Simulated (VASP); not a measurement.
# GaN (F-43m) in VASP: single point with PBE

Aim: the single point of GaN with PBE.

Program: VASP 6.6.1. These are calculated values, not measurements. Logs are shortened: lines on timing, memory, paths and dates and some standing lists are left out, and cuts for length are marked.

**1. The cell of the first run**

Symmetry: F-43m, No. 216, cubic system. Conventional cell: a = 4.548 Å, b = 4.548 Å, c = 4.548 Å, α = 90.00°, β = 90.00°, γ = 90.00°. Ga (site symmetry -43m) has 4 N at 1.97 Å within 2.6 Å. Within 2.6 Å of N (site symmetry -43m) lie 4 Ga at 1.97 Å.

**2. Single point, PBE**

INCAR

```
  ALGO = Normal
  EDIFF = 1E-6
  ENCUT = 600
  GGA = PE
  GGA_COMPAT = F
  ISIF = 2
  ISMEAR = 0
  LASPH = T
  LCHARG = F
  LREAL = F
  LWAVE = F
  NBANDS = 26
  NELM = 120
  PREC = Accurate
  SIGMA = 0.1
```

KPOINTS

```
k-points
0
Gamma
  6 4 6
```

POSCAR

```
GaN
1.0
    3.2162589253      0.0000000000      0.0000000000
    0.0000000000      4.5484769922      0.0000000000
    0.0000000000      0.0000000000      3.2162589253
Ga N
2 2
Direct
    0.0000000000      0.0000000000      0.0000000000
    0.5000000000      0.5000000000      0.5000000000
    0.0000000000      0.2500000000      0.5000000000
    0.5000000000      0.7500000000      0.0000000000
```

Potentials or basis: VASP PAW PBE potentials, release 64 (Ga_d, N).

The run is started by

```sh
> cat potpaw_PBE.64/Ga_d/POTCAR potpaw_PBE.64/N/POTCAR > POTCAR
> mpirun -np 1 vasp_std > vasp.out
```

OUTCAR:

```text
EDIFF = 1E-6
   ENCUT = 600
   GGA = PE
   ISIF = 2
   ISMEAR = 0
   LASPH = T
   LREAL = F
   NELM = 120
   PREC = Accurate

 ion  position               nearest neighbor table
   1  0.000  0.000  0.000-   3 1.97   4 1.97   3 1.97   4 1.97
   2  0.500  0.500  0.500-   3 1.97   4 1.97   4 1.97   3 1.97
   3  0.000  0.250  0.500-   1 1.97   2 1.97   1 1.97   2 1.97
   4  0.500  0.750  0.000-   1 1.97   2 1.97   2 1.97   1 1.97

  LATTYP: Found a simple tetragonal cell.
 ALAT       =     3.2162589253
 C/A-ratio  =     1.4142135624

  Lattice vectors:

 A1 = (  -3.2162589253,   0.0000000000,   0.0000000000)
 A2 = (   0.0000000000,   0.0000000000,   3.2162589253)
 A3 = (   0.0000000000,   4.5484769922,   0.0000000000)

Analysis of symmetry for initial positions (statically):
=====================================================================
 Subroutine PRICEL returns following result:

  LATTYP: Found a face centered cubic cell.
 ALAT       =     4.5484769922

  Lattice vectors:

 A1 = (  -1.6081294627,   2.2742384961,   1.6081294627)
 A2 = (   0.0000000000,   0.0000000000,   3.2162589253)
 A3 = (   1.6081294627,   2.2742384961,   1.6081294627)

   2 primitive cells build up your supercell.

 Routine SETGRP: Setting up the symmetry group for a
 simple tetragonal supercell.

 Subroutine GETGRP returns: Found  8 space group operations
 (whereof  8 operations were pure point group operations)
 out of a pool of 16 trial point group operations.

The static configuration has the point symmetry D_2d.

Analysis of symmetry for dynamics (positions and initial velocities):
=====================================================================
 Subroutine PRICEL returns following result:

  LATTYP: Found a face centered cubic cell.
 ALAT       =     4.5484769922

  Lattice vectors:

 A1 = (  -1.6081294627,   2.2742384961,   1.6081294627)
 A2 = (   0.0000000000,   0.0000000000,   3.2162589253)
 A3 = (   1.6081294627,   2.2742384961,   1.6081294627)

   2 primitive cells build up your supercell.

 Routine SETGRP: Setting up the symmetry group for a
 simple tetragonal supercell.

 Subroutine GETGRP returns: Found  8 space group operations
 (whereof  8 operations were pure point group operations)
 out of a pool of 16 trial point group operations.

The dynamic configuration has the point symmetry D_2d.

 Subroutine INISYM returns: Found  8 space group operations
 (whereof  8 operations are pure point group operations),
 and found     2 'primitive' translations

----------------------------------------------------------------------------------------

                                     Primitive cell

  volume of cell :      23.5255

  direct lattice vectors                    reciprocal lattice vectors
    -1.608129463  2.274238496  1.608129463    -0.310920241  0.219853811  0.000000000
     0.000000000  0.000000000  3.216258925     0.000000000 -0.219853811  0.310920241
     1.608129463  2.274238496  1.608129463     0.310920241  0.219853811  0.000000000

  length of vectors
     3.216258925  3.216258925  3.216258925     0.380797971  0.380797971  0.380797971

  position of ions in fractional coordinates (direct lattice)
     0.000000000  0.000000000  0.000000000
     0.250000000  0.250000000  0.250000000

  ion indices of the primitive-cell ions
   primitive index   ion index
                 1           1
                 2           3

----------------------------------------------------------------------------------------

 KPOINTS: k-points

Automatic generation of k-mesh.
 Grid dimensions read from file:
 generate k-points for:    6    4    6

 Generating k-lattice:

  Cartesian coordinates                     Fractional coordinates (reciprocal lattice)
     0.051820040  0.000000000  0.000000000     0.166666667  0.000000000  0.000000000
     0.000000000  0.054963453  0.000000000     0.000000000  0.250000000  0.000000000
     0.000000000  0.000000000  0.051820040     0.000000000  0.000000000  0.166666667

  Length of vectors
     0.051820040  0.054963453  0.051820040

  Shift w.r.t. Gamma in fractional coordinates (k-lattice)
     0.000000000  0.000000000  0.000000000

 Subroutine IBZKPT returns following result:
 ===========================================

 Found     30 irreducible k-points:

 Following reciprocal coordinates:
            Coordinates               Weight
  0.000000  0.000000  0.000000      1.000000
  0.166667  0.000000  0.000000      4.000000
  0.333333  0.000000  0.000000      4.000000
  0.500000  0.000000  0.000000      2.000000
  0.000000  0.250000  0.000000      2.000000
  0.166667  0.250000  0.000000      8.000000
[... 16 lines left out ...]
  0.500000  0.000000  0.333333      4.000000
  0.333333  0.250000  0.333333      8.000000
 [... further k-points ...]
   k-points           NKPTS =     30   k-points in BZ     NKDIM =     30   number of bands    NBANDS=     26
   number of dos      NEDOS =    301   number of ions     NIONS =      4
   total plane-waves  NPLWV =  28224
   dimension x,y,z NGX =    28 NGY =   36 NGZ =   28
   dimension x,y,z NGXF=    56 NGYF=   72 NGZF=   56
   ions per type =               2   2
   NGX,Y,Z   is equivalent  to a cutoff of  14.47, 13.16, 14.47 a.u.
   NGXF,Y,Z  is equivalent  to a cutoff of  28.95, 26.32, 28.95 a.u.
 SYSTEM =  unknown system
   PREC   = accura    normal or accurate (medium, high low for compatibility)
   ISTART =      0    job   : 0-new  1-cont  2-samecut
   ICHARG =      2    charge: 1-file 2-atom 10-const
   ISPIN  =      1    spin polarized calculation?
   LNONCOLLINEAR =      F non collinear calculations
   LSORBIT =      F    spin-orbit coupling
   LASPH  =      T    aspherical Exc in radial PAW
   ENCUT  =  600.0 eV  44.10 Ry    6.64 a.u.   6.42  9.08  6.42*2*pi/ulx,y,z
   NELM   =    120;   NELMIN=  2; NELMDL= -5     # of ELM steps
   EDIFF  = 0.1E-05   stopping-criterion for ELM
   LREAL  =      F    real-space projection
[... 7 lines left out ...]
   TEBEG  =    0.0;   TEEND  =   0.0 temperature during run
   PSTRESS=    0.0 pullay stress
   NELECT =      36.0000    total number of electrons
   NUPDOWN=      -1.0000    fix difference up-down
   EMIN   =  10.00;   EMAX   =-10.00  energy-range for DOS
   EFERMI =   0.00;   METHOD = LEGACY
   ISMEAR =     0;   SIGMA  =   0.10  broadening in eV -4-tet -1-fermi 0-gaus
   EFERMI_NEDOS =   21; number of points for ismear=-14 and -15
   IALGO  =     38    algorithm
   IMIX   =      4    mixing-type and parameters
     AMIX     =   0.40;   BMIX     =  1.00
     AMIX_MAG =   1.60;   BMIX_MAG =  1.00
  volume/ion in A,a.u.               =      11.76        79.38
  Fermi-wavevector in a.u.,A,eV,Ry     =   1.497337  2.829557 30.504523  2.242019
  Thomas-Fermi vector in A             =   2.609238
   LORBIT       =      0    0 simple, 1 ext, 2 COOP (PROOUT), +10 PAW based schemes
   GGA     = PE    functional components
   LHFCALC =     F    Hartree Fock is set to
   AEXX    =    0.0000 exact exchange contribution
   IVDW    =     0    specifies the selected vdW correction
   LEPSILON=     F    determine dielectric tensor
   LRPA    =     F    only Hartree local field effects (RPA)
 non-spin polarized calculation
 Gauss-broadening in eV      SIGMA  =   0.10
  energy-cutoff  :      600.00
  volume of cell :       47.05
 maximum number of plane-waves:      1634
 NGX is ok and might be reduce to    28

 number of electron      36.0000021 magnetization

 Free energy of the ion-electron system (eV)
  ---------------------------------------------------
  ext. energy  EPLUGINS =         0.00000000
  ---------------------------------------------------
  free energy    TOTEN  =       -24.30648992 eV

  energy without entropy =      -24.30648992  energy(sigma->0) =      -24.30648992

 E-fermi :   5.4820     XC(G=0): -11.5201

 val. band max:        4.9885618109   @ k =   0.0000   0.0000   0.0000
 cond. band min:       6.5350552276   @ k =   0.0000   0.0000   0.0000
 fundamental gap:      1.5464934167
 Fermi energy:         5.4819617501

 k-point     1 :       0.0000    0.0000    0.0000
  band No.  band energies     occupation
      1     -10.7153      2.00000
      2      -9.7511      2.00000
      3      -8.4359      2.00000
      4      -8.4359      2.00000
      5      -8.4358      2.00000
      6      -8.3534      2.00000
[... 18 lines left out ...]
     25      16.5058      0.00000
     26      18.6599      0.00000

 k-point     2 :       0.1667    0.0000    0.0000
  band No.  band energies     occupation
      1     -10.5299      2.00000
      2      -9.7518      2.00000
      3      -8.4166      2.00000
      4      -8.4078      2.00000
      5      -8.3581      2.00000
      6      -8.3330      2.00000
[... 18 lines left out ...]
     25      16.2781      0.00000
     26      18.1193      0.00000

 k-point     3 :       0.3333    0.0000    0.0000
  band No.  band energies     occupation
      1     -10.1425      2.00000
      2      -9.7771      2.00000
      3      -8.3657      2.00000
      4      -8.3637      2.00000
      5      -8.3320      2.00000
      6      -8.2307      2.00000
[... 18 lines left out ...]
     25      15.8328      0.00000
     26      17.0582      0.00000

 k-point     4 :       0.5000    0.0000    0.0000
  band No.  band energies     occupation
      1      -9.8776      2.00000
      2      -9.8776      2.00000
      3      -8.3447      2.00000
      4      -8.3447      2.00000
      5      -8.2992      2.00000
      6      -8.2992      2.00000
[... 18 lines left out ...]
     25      16.2636      0.00000
     26      16.2636      0.00000
[... 496 lines left out ...]
      1      -9.8689      2.00000
      2      -9.7485      2.00000
      3      -8.3123      2.00000
      4      -8.3083      2.00000
      5      -8.2493      2.00000
      6      -8.2333      2.00000
[... 18 lines left out ...]
     25      16.1606      0.00000
     26      17.6387      0.00000

 k-point    23 :       0.5000    0.0000    0.3333
  band No.  band energies     occupation
      1      -9.7736      2.00000
      2      -9.7736      2.00000
      3      -8.3290      2.00000
      4      -8.3290      2.00000
      5      -8.2115      2.00000
      6      -8.2115      2.00000
[... 18 lines left out ...]
     25      17.8449      0.00000
     26      17.8449      0.00000

 k-point    24 :       0.3333    0.2500    0.3333
  band No.  band energies     occupation
      1      -9.8496      2.00000
      2      -9.7652      2.00000
      3      -8.3268      2.00000
      4      -8.2983      2.00000
      5      -8.2889      2.00000
      6      -8.2238      2.00000
[... 18 lines left out ...]
     25      17.1995      0.00000
     26      17.2526      0.00000

 [... further k-points ...]

------------------------ aborting loop because EDIFF is reached ----------------------------------------

  FORCE on cell =-STRESS in cart. coord.  units (eV):
  Direction    XX          YY          ZZ          XY          YZ          ZX
  --------------------------------------------------------------------------------------
  -------------------------------------------------------------------------------------
  Total       -0.0044667     -0.0200890     -0.0044667      0.0000000      0.0000000      0.0000000
  in kB       -0.1520990     -0.6840706     -0.1520990      0.0000000      0.0000000      0.0000000
  external PRESSURE =      -0.3294229 kB  Pullay stress =       0.0000000 kB

 VOLUME and BASIS-vectors are now :
 -----------------------------------------------------------------------------
  energy-cutoff  :      600.00
  volume of cell :       47.05
      direct lattice vectors                 reciprocal lattice vectors
     3.216258925  0.000000000  0.000000000     0.310920241  0.000000000  0.000000000
     0.000000000  4.548476992  0.000000000     0.000000000  0.219853811  0.000000000
     0.000000000  0.000000000  3.216258925     0.000000000  0.000000000  0.310920241

 POSITION                                       TOTAL-FORCE (eV/Angst)
 -----------------------------------------------------------------------------------
      0.00000      0.00000      0.00000         0.000000      0.000000      0.000000
      1.60813      2.27424      1.60813         0.000000      0.000000     -0.000000
      0.00000      1.13712      1.60813        -0.000000     -0.000000      0.000000
      1.60813      3.41136      0.00000        -0.000000     -0.000000     -0.000000
 -----------------------------------------------------------------------------------
    total drift:                                0.000000      0.000001      0.000000

  FREE ENERGIE OF THE ION-ELECTRON SYSTEM (eV)
  ---------------------------------------------------
  free  energy   TOTEN  =       -24.3064899248 eV

  energy  without entropy=      -24.3064899248  energy(sigma->0) =      -24.30648992
```

It took 56 s on 1 thread of Intel Xeon (Emerald Rapids), shared host; peak memory 0.19 GiB.

What came out:

```yaml
Free_energy: -24.3065 eV
Pressure: 0.0 GPa
Band_gap_on_the_k_mesh: 1.55 eV
```
